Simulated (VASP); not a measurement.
# ZrNbGe2 (R-3m) in VASP: notebook, part 2 of 2

VASP 6.6.1.

## 4. Relaxation of cell and atoms, PBE

This run uses another cell than the first one, of 19.89 Å³/atom.

Contents of INCAR:

```
SYSTEM = ZrNbGe2
ALGO = Normal
EDIFF = 1E-6
EDIFFG = -0.04
ENCUT = 600
GGA = PE
IBRION = 2
ISIF = 3
ISMEAR = 0
LASPH = .TRUE.
LCHARG = .FALSE.
LREAL = .FALSE.
LWAVE = .FALSE.
NELM = 100
NSW = 90
PREC = Accurate
SIGMA = 0.1
```

Contents of KPOINTS:

```
k-points
0
G
  6 6 6
  0 0 0
```

Contents of POSCAR:

```
ZrNbGe2
1.0
    1.8494560600      1.0677839500      6.7153672500
   -1.8494560600      1.0677839500      6.7153672500
    0.0000000000     -2.1355679100      6.7153672500
Zr Nb Ge
1 1 2
Direct
    0.0000000000      0.0000000000      0.0000000000
    0.5000000000      0.5000000000      0.5000000000
    0.2639600000      0.2639600000      0.2639600000
    0.7360400000      0.7360400000      0.7360400000
```

Potentials or basis: VASP PAW PBE potentials, release 64 (Zr_sv, Nb_sv, Ge_d).

Run with:

```console
cat potpaw_PBE.64/Zr_sv/POTCAR potpaw_PBE.64/Nb_sv/POTCAR potpaw_PBE.64/Ge_d/POTCAR > POTCAR
mpirun -np 1 vasp_std > vasp.out
```

OUTCAR:

```text
SYSTEM = ZrNbGe2
   EDIFF = 1E-6
   EDIFFG = -0.04
   ENCUT = 600
   GGA = PE
   IBRION = 2
   ISIF = 3
   ISMEAR = 0
   LASPH = .TRUE.
   LREAL = .FALSE.
   NELM = 100
   NSW = 90
   PREC = Accurate

 ion  position               nearest neighbor table
   1  0.000  0.000  0.000-   4 2.55   3 2.55   4 2.55   4 2.55   3 2.55   3 2.55
   2  0.500  0.500  0.500-   3 2.90   3 2.90   4 2.90   4 2.90   3 2.90   4 2.90
   3  0.264  0.264  0.264-   1 2.55   1 2.55   1 2.55   2 2.90   2 2.90   2 2.90
   4  0.736  0.736  0.736-   1 2.55   1 2.55   1 2.55   2 2.90   2 2.90   2 2.90

  LATTYP: Found a trigonal (rhomboedric) cell.
 ALAT       =     7.0467586580
 COS(alpha) =     0.8622348927

  Lattice vectors:

 A1 = (   1.8494560600,   1.0677839500,   6.7153672500)
 A2 = (  -1.8494560600,   1.0677839500,   6.7153672500)
 A3 = (   0.0000000000,  -2.1355679100,   6.7153672500)

[... 448 lines left out ...]
  ---------------------------------------------------
  ext. energy  EPLUGINS =         0.00000000
  ---------------------------------------------------
  free energy    TOTEN  =       -29.50233149 eV

  energy without entropy =      -29.48427255  energy(sigma->0) =      -29.49330202

 E-fermi :   8.7563     XC(G=0): -11.5489

 val. band max:        8.7511970902   @ k =   0.3333   0.1667   0.0000
 cond. band min:       8.7637808796   @ k =   0.3333   0.3333  -0.0000
 fundamental gap:      0.0125837894
 Fermi energy:         8.7562969438

 k-point     1 :       0.0000    0.0000    0.0000
  band No.  band energies     occupation
      1     -46.7035      2.00000
      2     -40.4956      2.00000
      3     -22.7667      2.00000
      4     -22.7661      2.00000
      5     -22.7661      2.00000
      6     -18.6146      2.00000
[... 805 lines left out ...]
     30      10.7742      0.00000
     31      11.1525      0.00000

 [... further k-points ...]
[... 5 lines left out ...]
  --------------------------------------------------------------------------------------
  -------------------------------------------------------------------------------------
  Total       -0.0818840     -0.0818840      0.1479912      0.0000000     -0.0000000      0.0000000
  in kB       -1.6990211     -1.6990211      3.0706881      0.0000000     -0.0000000      0.0000000
  external PRESSURE =      -0.1091180 kB  Pullay stress =       0.0000000 kB
[... 19 lines left out ...]
  FREE ENERGIE OF THE ION-ELECTRON SYSTEM (eV)
  ---------------------------------------------------
  free  energy   TOTEN  =       -29.5023314937 eV

  energy  without entropy=      -29.4842725528  energy(sigma->0) =      -29.49330202

 reached required accuracy - stopping structural energy minimisation
```

CONTCAR:

```text
ZrNbGe2
   1.00000000000000
     1.9065475243553804    1.1007457224276929    6.1323192268988818
    -1.9065475243553804    1.1007457224276929    6.1323192268988818
     0.0000000000000000   -2.2014914543160908    6.1323192267603552
  Zr              Nb              Ge
     1     1     2
Direct
     0.0000000000000000    0.0000000000000000    0.0000000000000000
     0.5000000000000000    0.5000000000000000    0.5000000000000000
     0.2462523058958182    0.2462523058958182    0.2462523058973471
     0.7537476941041817    0.7537476941041817    0.7537476941026531

  0.00000000E+00  0.00000000E+00  0.00000000E+00
  0.00000000E+00  0.00000000E+00  0.00000000E+00
  0.00000000E+00  0.00000000E+00  0.00000000E+00
  0.00000000E+00  0.00000000E+00  0.00000000E+00
```

Wall time 18 min (1 thread of Intel Xeon 6975P-C (Granite Rapids), shared host); peak memory 0.53 GiB.

What came out:

* Free energy: -29.5023 eV
* Relaxed volume: 19.30 Å³/atom
* Relaxed cell: a = 6.516 Å, b = 6.516 Å, c = 6.516 Å, α = 34.03°, β = 34.03°, γ = 34.03°
* Space group after relaxing (to 0.1 Å): R-3m (No. 166)
* Energy gained by relaxing: 411.4 meV/atom
* Ionic steps: 8
* Pressure after relaxing: 0.0 GPa
* Largest force after relaxing: 0.020 eV/Å
* Band gap on the k mesh: zero (an odd number of electrons rules out a gap without spin polarisation)

Forces on the atoms (eV/Å):
```
Zr   0.000  0.000  0.000
Nb   0.000  0.000  0.000
Ge   0.000  0.000 -0.020
Ge   0.000  0.000  0.020
```

Stress tensor (GPa, compression positive):
```
-0.17  0.00  0.00
 0.00 -0.17  0.00
 0.00  0.00  0.31
```

Step by step:
```
step  energy change (eV)  largest force (eV/Å)  pressure (GPa)  volume (Å³)
   1              0.0000                4.3427            1.11        79.57
   2             -1.3462                1.6593           -5.02        81.02
   3             -1.5472                0.0550           -6.43        81.86
   4             -1.4195                0.8588           11.29        71.65
   5             -1.6396                0.2345           -0.58        77.63
   6             -1.6397                0.2416           -0.45        77.55
   7             -1.6449                0.0716           -0.18        77.33
   8             -1.6454                0.0201           -0.01        77.22
```

Final structure:
```yaml
crystal:
  lattice:
    - [1.90655, 1.10075, 6.13232]
    - [-1.90655, 1.10075, 6.13232]
    - [0.00000, -2.20149, 6.13232]
  atoms:
    - { symbol: Zr, position: [0.00000, 0.00000, 0.00000] }
    - { symbol: Nb, position: [0.50000, 0.50000, 0.50000] }
    - { symbol: Ge, position: [0.24625, 0.24625, 0.24625] }
    - { symbol: Ge, position: [0.75375, 0.75375, 0.75375] }
```

Levels at points of the mesh, in eV from the Fermi level:
| k point | band 23 | band 24 | band 25 | band 26 | band 27 | band 28 | band 29 | band 30 |
| --- | --- | --- | --- | --- | --- | --- | --- | --- |
| (0.00, 0.00, 0.00) | -2.85 | -0.59 | -0.59 | -0.40 | 0.30 | 0.30 | 1.78 | 1.78 |
| (0.50, 0.00, 0.00) | -2.84 | -2.73 | -2.12 | -1.66 | 0.26 | 0.75 | 1.07 | 1.62 |
| (0.50, 0.50, 0.00) | -2.76 | -2.68 | -2.17 | -0.05 | 0.13 | 0.91 | 1.36 | 1.48 |
| (0.50, 0.50, 0.50) | -2.26 | -2.26 | -1.39 | -1.39 | -0.06 | -0.06 | 0.95 | 0.95 |

Caveat: an odd number of electrons without spin polarisation forces a metal; a magnetic or distorted state may lie lower.

## 5. Single point, PBE

Contents of INCAR:

```
PREC = Accurate
ENCUT = 520
EDIFF = 1E-6
ISMEAR = 0
SIGMA = 0.1
LREAL = False
LASPH = True
NELM = 100
ALGO = Normal
ISIF = 2
LWAVE = False
LCHARG = False
GGA = PE
NBANDS = 34
```

Contents of KPOINTS:

```
regular mesh
0
Gamma
  12 12 12
```

Contents of POSCAR:

```
ZrNbGe2
1.0
    1.8891192680      1.0906835179      6.2404361755
   -1.8891192680      1.0906835179      6.2404361755
    0.0000000000     -2.1813670358      6.2404361755
Zr Nb Ge
1 1 2
Direct
    0.0000000000      0.0000000000      0.0000000000
    0.5000000000      0.5000000000      0.5000000000
    0.2463160865      0.2463160865      0.2463160865
    0.7536839135      0.7536839135      0.7536839135
```

Run with:

```console
cat potpaw_PBE.64/Zr_sv/POTCAR potpaw_PBE.64/Nb_sv/POTCAR potpaw_PBE.64/Ge_d/POTCAR > POTCAR
mpirun -np 1 vasp_std > vasp.out
```

Run time: 12 min. Hardware: 1 thread of Intel Xeon 6975P-C (Granite Rapids), shared host; peak memory 0.71 GiB.

Results (log left out):

| Item | Value |
| --- | --- |
| Free energy | -29.5270 eV |
| Pressure | 0.0 GPa |
| Largest force | 0.013 eV/Å |
| Band gap on the k mesh | zero (an odd number of electrons rules out a gap without spin polarisation) |

Forces on the atoms (eV/Å):
```
Zr   0.000  0.000  0.000
Nb   0.000  0.000  0.000
Ge   0.000  0.000 -0.013
Ge   0.000  0.000  0.013
```

Levels at points of the mesh, in eV from the Fermi level:
```
           k point  band 24  band 25  band 26  band 27  band 28  band 29  band 30  band 31
(0.00, 0.00, 0.00)    -0.58    -0.54    -0.54     0.27     0.27     1.70     1.70     2.19
(0.50, 0.00, 0.00)    -2.77    -2.10    -1.61     0.13     0.60     1.13     1.74     2.55
(0.50, 0.50, 0.00)    -2.74    -2.22    -0.03     0.05     0.96     1.37     1.45     1.97
(0.50, 0.50, 0.50)    -2.20    -1.33    -1.33    -0.04    -0.04     0.96     0.96     1.54
```

Caveat: an odd number of electrons without spin polarisation forces a metal; a magnetic or distorted state may lie lower.

## 6. Single point, PBE, collinear spin

Contents of INCAR:

```
PREC     = Accurate       # precision mode
ENCUT    = 500            # plane-wave cutoff, eV
EDIFF    = 1E-6           # SCF threshold, eV
ISMEAR   = 0              # smearing method
SIGMA    = 0.1            # smearing width, eV
LREAL    = F              # projectors in reciprocal space
LASPH    = T              # aspherical terms in the spheres
NELM     = 200            # most SCF steps
ALGO     = Normal         # electronic algorithm
ISIF     = 2              # what is computed and relaxed
LWAVE    = F              # write WAVECAR
LCHARG   = T              # write CHGCAR
ISPIN    = 2              # spin polarisation
MAGMOM   = 1 1 0 0        # initial moments
LORBIT   = 11             # projections on sites
LMAXMIX  = 4              # l up to which the mixer works
GGA      = PE             # functional
LELF     = T              # ELF
LVHAR    = T            
NBANDS   = 38             # bands
GGA_COMPAT= F
```

Contents of KPOINTS:

```
Automatic mesh
0
Gamma
  6 6 6
```

Contents of POSCAR:

```
ZrNbGe2
1.0
    1.8774747809      1.0839605701      6.3181280402
   -1.8774747809      1.0839605701      6.3181280402
    0.0000000000     -2.1679211403      6.3181280402
Zr Nb Ge
1 1 2
Direct
    0.0000000000      0.0000000000      0.0000000000
    0.5000000000      0.5000000000      0.5000000000
    0.2464730394      0.2464730394      0.2464730394
    0.7535269606      0.7535269606      0.7535269606
```

Potentials or basis: VASP PAW PBE potentials, release 64 (Zr_sv, Nb_sv, Ge_d).

Run with:

```console
cat potpaw_PBE.64/Zr_sv/POTCAR potpaw_PBE.64/Nb_sv/POTCAR potpaw_PBE.64/Ge_d/POTCAR > POTCAR
mpirun -np 1 vasp_std > vasp.out
```

OUTCAR:

```text
PREC = Accurate
   ENCUT = 500
   EDIFF = 1E-6
   ISMEAR = 0
   LREAL = F
   LASPH = T
   NELM = 200
   ISIF = 2
   ISPIN = 2
   LORBIT = 11
   GGA = PE

 ion  position               nearest neighbor table
   1  0.000  0.000  0.000-   4 2.72   3 2.72   4 2.72   4 2.72   3 2.72   3 2.72
   2  0.500  0.500  0.500-   3 2.64   4 2.64   3 2.64   3 2.64   4 2.64   4 2.64
   3  0.246  0.246  0.246-   2 2.64   2 2.64   2 2.64   1 2.72   1 2.72   1 2.72
   4  0.754  0.754  0.754-   2 2.64   2 2.64   2 2.64   1 2.72   1 2.72   1 2.72

  LATTYP: Found a trigonal (rhomboedric) cell.
[... 2200 lines left out ...]
     1.877474781  1.083960570  6.318128040     0.266315162  0.153757130  0.052758243
    -1.877474781  1.083960570  6.318128040    -0.266315162  0.153757130  0.052758243
     0.000000000 -2.167921140  6.318128040     0.000000000 -0.307514261  0.052758243

 POSITION                                       TOTAL-FORCE (eV/Angst)
 -----------------------------------------------------------------------------------
      0.00000      0.00000      0.00000        -0.000000     -0.000000      0.000000
      0.00000     -0.00000      9.47719         0.000000     -0.000000     -0.000000
      0.00000     -0.00000      4.67174        -0.000000      0.000000     -0.028537
      0.00000     -0.00000     14.28264        -0.000000     -0.000000      0.028537
 -----------------------------------------------------------------------------------
    total drift:                                0.000000      0.000000     -0.000000

  FREE ENERGIE OF THE ION-ELECTRON SYSTEM (eV)
  ---------------------------------------------------
  free  energy   TOTEN  =       -29.5062090650 eV

  energy  without entropy=      -29.4895025811  energy(sigma->0) =      -29.49785582

 total charge

# of ion       s       p       d       tot
------------------------------------------
    1        2.144   5.975   1.671   9.790
    2        2.139   5.991   2.471  10.601
    3        1.149   1.386  10.023  12.558
    4        1.149   1.386  10.023  12.558
--------------------------------------------------
tot          6.582  14.738  24.187  45.506

 magnetization (x)

# of ion       s       p       d       tot
------------------------------------------
    1       -0.000  -0.000   0.000  -0.000
    2        0.000   0.000   0.003   0.003
    3       -0.000  -0.000   0.000  -0.000
    4       -0.000  -0.000   0.000  -0.000
--------------------------------------------------
tot          0.000  -0.000   0.003   0.003
```

It took 16 min on 1 thread of AMD EPYC 9755, shared host; peak memory 0.47 GiB.

Results:

- Free energy: -29.5062 eV
- Pressure: 0.0 GPa
- Largest force: 0.029 eV/Å
- Net moment: 0.01 μB per cell
- Valence electrons inside the program's atomic spheres: Zr 9.79; Nb 10.60; Ge 12.56

Forces in eV/Å, atoms in the order of the input:
```
Zr   0.000  0.000  0.000
Nb   0.000  0.000  0.000
Ge   0.000  0.000 -0.029
Ge   0.000  0.000  0.029
```

## 7. Summary

| task | spin | cell | k mesh | cutoff (eV) | gap on the mesh (eV) | pressure (GPa) | largest force (eV/Å) |
| --- | --- | --- | --- | --- | --- | --- | --- |
| single point | off | a = 6.680 Å, angles 32.6°, 4 atoms, atomic positions A | 6 × 6 × 6 | 520 | none | 0.1 | 0.03 |
| single point | off | a = 7.047 Å, angles 30.4°, 4 atoms, atomic positions B | 6 × 6 × 6 | 520 | none | 1.1 | 4.34 |
| relaxation of cell and atoms | off | relaxed from a = 7.047 Å, angles 30.4°, 4 atoms, atomic positions B | 6 × 6 × 6 | 600 | none | 0.0 | 0.02 |
| single point | off | a = 6.611 Å, angles 33.2°, 4 atoms, atomic positions C | 12 × 12 × 12 | 520 | none | 0.0 | 0.01 |
| single point | collinear | a = 6.680 Å, angles 32.6°, 4 atoms, atomic positions A | 6 × 6 × 6 | 500 | none | 0.0 | 0.03 |

Alike in all rows: level PBE; potentials or basis VASP PAW PBE potentials, release 64 (Zr_sv, Nb_sv, Ge_d); smearing gaussian 0.1 eV.

Caveats: an odd number of electrons without spin polarisation forces a metal (at least some runs); a magnetic or distorted state may lie lower (at least some runs); the stress differs along the axes, from -7 to 5 GPa (at least some runs).

Total energies depend on the potentials used, so only differences within one code and one set of settings carry meaning.

The gap in the log of VASP goes by the Fermi energy; the results here count the filled bands.